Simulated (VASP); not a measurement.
# Cs2Na6TlBi (Fm-3m) in VASP: further runs, part 2 of 2

VASP 6.6.1. The steps go on from the part before.

## Step 3: Single point, PBE

INCAR reads:

```
PREC = Accurate
ENCUT = 520
EDIFF = 1E-7
ISMEAR = -1
SIGMA = 0.1
LREAL = False
LASPH = True
NELM = 60
ALGO = Normal
ISIF = 2
LWAVE = False
LCHARG = True
GGA = PE
LELF = True
LVHAR = True
NBANDS = 55
ISYM = 0
```

KPOINTS reads:

```
Automatic mesh
0
Gamma
  3 3 3
```

POSCAR reads:

```
Cs2Na6TlBi
1.0
    0.0000000000      5.2581510000      5.2581510000
    5.2581510000      0.0000000000      5.2581510000
    5.2581510000      5.2581510000      0.0000000000
Tl Cs Na Bi
1 2 6 1
Direct
    0.5000000000      0.5000000000      0.5000000000
    0.2500000000      0.2500000000      0.2500000000
    0.7500000000      0.7500000000      0.7500000000
    0.7700000000      0.2300000000      0.2300000000
    0.2300000000      0.7700000000      0.2300000000
    0.2300000000      0.7700000000      0.7700000000
    0.7700000000      0.2300000000      0.7700000000
    0.2300000000      0.2300000000      0.7700000000
    0.7700000000      0.7700000000      0.2300000000
    0.0000000000      0.0000000000      0.0000000000
```

Potentials or basis: VASP PAW PBE potentials, release 64 (Tl_d, Cs_sv, Na_pv, Bi_d).

The run is started by

```
$ cat potpaw_PBE.64/Tl_d/POTCAR potpaw_PBE.64/Cs_sv/POTCAR potpaw_PBE.64/Na_pv/POTCAR potpaw_PBE.64/Bi_d/POTCAR > POTCAR
$ mpirun -np 1 vasp_std > vasp.out
```

OUTCAR:

```text
PREC = Accurate
   ENCUT = 520
   EDIFF = 1E-7
   ISMEAR = -1
   LREAL = False
   LASPH = True
   NELM = 60
   ISIF = 2
   GGA = PE
   ISYM = 0

 ion  position               nearest neighbor table
   1  0.500  0.500  0.500-   4 2.84   5 2.84   6 2.84   7 2.84   8 2.84   9 2.84
   2  0.250  0.250  0.250-
   3  0.750  0.750  0.750-
   4  0.770  0.230  0.230-  10 2.42   1 2.84
   5  0.230  0.770  0.230-  10 2.42   1 2.84
   6  0.230  0.770  0.770-  10 2.42   1 2.84
   7  0.770  0.230  0.770-  10 2.42   1 2.84
   8  0.230  0.230  0.770-  10 2.42   1 2.84
   9  0.770  0.770  0.230-  10 2.42   1 2.84
  10  0.000  0.000  0.000-   4 2.42   5 2.42   6 2.42   7 2.42   8 2.42   9 2.42

IMPORTANT INFORMATION: All symmetrisations will be switched off!
NOSYMM: (Re-)initialisation of all symmetry stuff for point group C_1.

----------------------------------------------------------------------------------------

                                     Primitive cell

  volume of cell :     290.7563

  direct lattice vectors                    reciprocal lattice vectors
     0.000000000  5.258151000  5.258151000    -0.095090461  0.095090461  0.095090461
     5.258151000  0.000000000  5.258151000     0.095090461 -0.095090461  0.095090461
     5.258151000  5.258151000  0.000000000     0.095090461  0.095090461 -0.095090461

  length of vectors
     7.436148457  7.436148457  7.436148457     0.164701509  0.164701509  0.164701509

  position of ions in fractional coordinates (direct lattice)
     0.500000000  0.500000000  0.500000000
     0.250000000  0.250000000  0.250000000
     0.750000000  0.750000000  0.750000000
     0.770000000  0.230000000  0.230000000
     0.230000000  0.770000000  0.230000000
     0.230000000  0.770000000  0.770000000
     0.770000000  0.230000000  0.770000000
     0.230000000  0.230000000  0.770000000
     0.770000000  0.770000000  0.230000000
     0.000000000  0.000000000  0.000000000

  ion indices of the primitive-cell ions
   primitive index   ion index
                 1           1
                 2           2
                 3           3
                 4           4
                 5           5
                 6           6
                 7           7
                 8           8
                 9           9
                10          10

----------------------------------------------------------------------------------------

 KPOINTS: Automatic mesh

Automatic generation of k-mesh.
 Grid dimensions read from file:
 generate k-points for:    3    3    3

 Generating k-lattice:

  Cartesian coordinates                     Fractional coordinates (reciprocal lattice)
    -0.031696820  0.031696820  0.031696820     0.333333333  0.000000000  0.000000000
     0.031696820 -0.031696820  0.031696820     0.000000000  0.333333333  0.000000000
     0.031696820  0.031696820 -0.031696820     0.000000000  0.000000000  0.333333333

  Length of vectors
     0.054900503  0.054900503  0.054900503

  Shift w.r.t. Gamma in fractional coordinates (k-lattice)
     0.000000000  0.000000000  0.000000000

 Subroutine IBZKPT returns following result:
 ===========================================

 Found     14 irreducible k-points:

 Following reciprocal coordinates:
            Coordinates               Weight
  0.000000  0.000000  0.000000      1.000000
  0.333333  0.000000  0.000000      2.000000
  0.000000  0.333333  0.000000      2.000000
  0.000000  0.000000  0.333333      2.000000
  0.333333  0.333333  0.333333      2.000000
  0.333333  0.333333  0.000000      2.000000
  0.000000  0.333333  0.333333      2.000000
  0.333333  0.000000  0.333333      2.000000
 -0.333333  0.333333  0.000000      2.000000
  0.000000 -0.333333  0.333333      2.000000
  0.333333  0.000000 -0.333333      2.000000
  0.333333  0.333333 -0.333333      2.000000
 -0.333333  0.333333 -0.333333      2.000000
  0.333333 -0.333333 -0.333333      2.000000
   k-points           NKPTS =     14   k-points in BZ     NKDIM =     14   number of bands    NBANDS=     55
   number of dos      NEDOS =    301   number of ions     NIONS =     10
   total plane-waves  NPLWV = 175616
   dimension x,y,z NGX =    56 NGY =   56 NGZ =   56
   dimension x,y,z NGXF=   112 NGYF=  112 NGZF=  112
   ions per type =               1   2   6   1
   NGX,Y,Z   is equivalent  to a cutoff of  12.52, 12.52, 12.52 a.u.
   NGXF,Y,Z  is equivalent  to a cutoff of  25.04, 25.04, 25.04 a.u.
 SYSTEM =  unknown system
   PREC   = accura    normal or accurate (medium, high low for compatibility)
   ISTART =      0    job   : 0-new  1-cont  2-samecut
   ICHARG =      2    charge: 1-file 2-atom 10-const
   ISPIN  =      1    spin polarized calculation?
   LNONCOLLINEAR =      F non collinear calculations
   LSORBIT =      F    spin-orbit coupling
   LASPH  =      T    aspherical Exc in radial PAW
   ENCUT  =  520.0 eV  38.22 Ry    6.18 a.u.  13.83 13.83 13.83*2*pi/ulx,y,z
   NELM   =     60;   NELMIN=  2; NELMDL= -5     # of ELM steps
   EDIFF  = 0.1E-06   stopping-criterion for ELM
   LREAL  =      F    real-space projection
   EDIFFG = 0.1E-05   stopping-criterion for IOM
   NSW    =      0    number of steps for IOM
   IBRION =     -1    ionic relax: 0-MD 1-quasi-New 2-CG
   NFREE  =      0    steps in history (QN), initial steepest desc. (CG)
   ISIF   =      2    stress and relaxation
   ISYM   =      0    0-nonsym 1-usesym 2-fastsym
   POTIM  = 0.5000    time-step for ionic-motion
   TEBEG  =    0.0;   TEEND  =   0.0 temperature during run
   PSTRESS=    0.0 pullay stress
   NELECT =      88.0000    total number of electrons
   NUPDOWN=      -1.0000    fix difference up-down
   EMIN   =  10.00;   EMAX   =-10.00  energy-range for DOS
   EFERMI =   0.00;   METHOD = LEGACY
   ISMEAR =    -1;   SIGMA  =   0.10  broadening in eV -4-tet -1-fermi 0-gaus
   EFERMI_NEDOS =   21; number of points for ismear=-14 and -15
   IALGO  =     38    algorithm
   IMIX   =      4    mixing-type and parameters
     AMIX     =   0.40;   BMIX     =  1.00
     AMIX_MAG =   1.60;   BMIX_MAG =  1.00
  volume/ion in A,a.u.               =      29.08       196.21
  Fermi-wavevector in a.u.,A,eV,Ry     =   1.099156  2.077104 16.437796  1.208144
  Thomas-Fermi vector in A             =   2.235546
   LORBIT       =      0    0 simple, 1 ext, 2 COOP (PROOUT), +10 PAW based schemes
   GGA     = PE    functional components
   LHFCALC =     F    Hartree Fock is set to
   AEXX    =    0.0000 exact exchange contribution
   IVDW    =     0    specifies the selected vdW correction
   LEPSILON=     F    determine dielectric tensor
   LRPA    =     F    only Hartree local field effects (RPA)
 non-spin polarized calculation
  energy-cutoff  :      520.00
  volume of cell :      290.76
 maximum number of plane-waves:      7837
   NGX = 27   NGY = 27   NGZ = 27

 number of electron      88.0000005 magnetization

 Free energy of the ion-electron system (eV)
  ---------------------------------------------------
  ext. energy  EPLUGINS =         0.00000000
  ---------------------------------------------------
  free energy    TOTEN  =       -10.31993944 eV

  energy without entropy =      -10.23521319  energy(sigma->0) =      -10.27757631

 E-fermi :   3.5777     XC(G=0):  -8.3234

 val. band max:        3.4232749559   @ k =   0.0000   0.0000   0.0000
 cond. band min:       3.6990000820   @ k =   0.3333   0.0000   0.3333
 fundamental gap:      0.2757251261
 Fermi energy:         3.5776669069

 k-point     1 :       0.0000    0.0000    0.0000
  band No.  band energies     occupation
      1     -21.3939      2.00000
      2     -21.3939      2.00000
      3     -21.3194      2.00000
      4     -21.2335      2.00000
      5     -21.2335      2.00000
      6     -21.2335      2.00000
[... 47 lines left out ...]
     54       6.9489      0.00000
[... 753 lines left out ...]
     54       6.8143      0.00000
     55       7.2924      0.00000

------------------------ aborting loop because EDIFF is reached ----------------------------------------

  FORCE on cell =-STRESS in cart. coord.  units (eV):
  Direction    XX          YY          ZZ          XY          YZ          ZX
  --------------------------------------------------------------------------------------
  -------------------------------------------------------------------------------------
  Total       25.9317787     25.9318081     25.9318094      0.0001698      0.0001550      0.0001659
  in kB      142.8939141    142.8940759    142.8940831      0.0009359      0.0008540      0.0009139
  external PRESSURE =     142.8940243 kB  Pullay stress =       0.0000000 kB

 VOLUME and BASIS-vectors are now :
 -----------------------------------------------------------------------------
  energy-cutoff  :      520.00
  volume of cell :      290.76
      direct lattice vectors                 reciprocal lattice vectors
     0.000000000  5.258151000  5.258151000    -0.095090461  0.095090461  0.095090461
     5.258151000  0.000000000  5.258151000     0.095090461 -0.095090461  0.095090461
     5.258151000  5.258151000  0.000000000     0.095090461  0.095090461 -0.095090461

 POSITION                                       TOTAL-FORCE (eV/Angst)
 -----------------------------------------------------------------------------------
      5.25815      5.25815      5.25815         0.000001      0.000002     -0.000000
      2.62908      2.62908      2.62908         0.000000      0.000001      0.000001
      7.88723      7.88723      7.88723         0.000002      0.000001     -0.000001
      2.41875      5.25815      5.25815         3.215440     -0.000026     -0.000028
      5.25815      2.41875      5.25815        -0.000027      3.215445     -0.000027
      8.09755      5.25815      5.25815        -3.215441      0.000030      0.000027
      5.25815      8.09755      5.25815         0.000028     -3.215440      0.000028
      5.25815      5.25815      2.41875        -0.000027     -0.000025      3.215439
      5.25815      5.25815      8.09755         0.000027      0.000028     -3.215439
      0.00000      0.00000      0.00000        -0.000004     -0.000016      0.000001
 -----------------------------------------------------------------------------------
    total drift:                               -0.000007     -0.000017      0.000002

  FREE ENERGIE OF THE ION-ELECTRON SYSTEM (eV)
  ---------------------------------------------------
  free  energy   TOTEN  =       -10.3199394404 eV

  energy  without entropy=      -10.2352131888  energy(sigma->0) =      -10.27757631
```

It took 4.2 min on 1 thread of Intel Xeon Platinum 8488C (Sapphire Rapids), shared host; peak memory 0.55 GiB.

Results:

| Item | Value |
| --- | --- |
| Free energy | -10.3199 eV |
| Pressure | 14.3 GPa |
| Largest force | 3.215 eV/Å |
| Band gap on the k mesh | zero (filled and empty bands touch) |

Forces in eV/Å, atoms in the order of the input:
```
Tl   0.000  0.000  0.000
Cs   0.000  0.000  0.000
Cs   0.000  0.000  0.000
Na   3.215  0.000  0.000
Na   0.000  3.215  0.000
Na  -3.215  0.000  0.000
Na   0.000 -3.215  0.000
Na   0.000  0.000  3.215
Na   0.000  0.000 -3.215
Bi   0.000  0.000  0.000
```

Levels at points of the mesh, in eV from the Fermi level:
```tsv
k point	band 41	band 42	band 43	band 44	band 45	band 46	band 47	band 48
(0.00, 0.00, 0.00)	-2.70	-0.70	-0.15	-0.15	-0.15	0.49	0.49	1.58
```

Caveat: the cell stands under pressure; spin-orbit coupling is left out, which moves the levels of the heavy elements; forces of over 1 eV/Å act on the atoms, so gaps and moduli don't describe the material at rest.

## Step 4: Single point, r2SCAN

POSCAR is that of step 3.

INCAR.step1 reads:

```
SYSTEM = Cs2Na6TlBi
PREC     = Accurate       ! precision mode
ENCUT    = 520            ! plane-wave cutoff, eV
ISMEAR   = -1             ! smearing method
SIGMA    = 0.1            ! smearing width, eV
LREAL    = .False.        ! projectors in reciprocal space
LASPH    = .True.         ! aspherical terms in the spheres
NELM     = 100            ! most SCF steps
NBANDS   = 55             ! bands
ISYM     = 0            
GGA      = PE             ! functional
ALGO     = Normal         ! electronic algorithm
EDIFF    = 1E-4           ! SCF threshold, eV
LWAVE    = .True.         ! write WAVECAR
LCHARG   = .False.        ! write CHGCAR
```

INCAR.step2 reads:

```
SYSTEM = Cs2Na6TlBi
PREC     = Accurate       ! precision mode
ENCUT    = 520            ! plane-wave cutoff, eV
EDIFF    = 1E-6           ! SCF threshold, eV
ISMEAR   = -1             ! smearing method
SIGMA    = 0.1            ! smearing width, eV
LREAL    = .False.        ! projectors in reciprocal space
LASPH    = .True.         ! aspherical terms in the spheres
NELM     = 100            ! most SCF steps
ALGO     = Normal         ! electronic algorithm
ISIF     = 2              ! what is computed and relaxed
LWAVE    = .False.        ! write WAVECAR
LCHARG   = .True.         ! write CHGCAR
METAGGA  = R2SCAN         ! meta-GGA
LMIXTAU  = .True.       
LELF     = .True.         ! ELF
LVHAR    = .True.       
NBANDS   = 55             ! bands
ISYM     = 0            
ISTART   = 1
```

KPOINTS reads:

```
regular mesh
0
Gamma
  3 3 3
  0 0 0
```

The run is started by

```
$ cat potpaw_PBE.64/Tl_d/POTCAR potpaw_PBE.64/Cs_sv/POTCAR potpaw_PBE.64/Na_pv/POTCAR potpaw_PBE.64/Bi_d/POTCAR > POTCAR
$ cp INCAR.step1 INCAR
$ mpirun -np 1 vasp_std > vasp.out
$ cp INCAR.step2 INCAR
$ mpirun -np 1 vasp_std > vasp.out
```

It took 12 min on 1 thread of Intel Xeon Platinum 8488C (Sapphire Rapids), shared host; peak memory 0.6 GiB.

It converged, with:

| Property | Result |
| --- | --- |
| Free energy | -178.6544 eV |
| Pressure | 14.0 GPa |
| Largest force | 3.284 eV/Å |
| Band gap on the k mesh | zero (filled and empty bands touch) |

Forces on the atoms (eV/Å):
```
Tl   0.000  0.000  0.000
Cs   0.000  0.000  0.000
Cs   0.000  0.000  0.000
Na   3.284  0.001  0.001
Na   0.001  3.284  0.001
Na  -3.284 -0.001 -0.001
Na  -0.001 -3.284 -0.001
Na   0.001  0.001  3.284
Na  -0.001 -0.001 -3.284
Bi   0.000  0.000  0.000
```

Levels at points of the mesh, in eV from the Fermi level:
```
           k point  band 40  band 41  band 42  band 43  band 44  band 45  band 46  band 47  band 48  band 49
(0.00, 0.00, 0.00)    -2.89    -2.89    -0.43    -0.23    -0.23    -0.23     0.66     0.66     1.73     1.73
```

Caveat: the cell stands under pressure; the PAW data sets were made with another functional, which shifts forces and pressure a little; spin-orbit coupling is left out, which moves the levels of the heavy elements.

The gap in the log of VASP goes by the Fermi energy; the results here count the filled bands.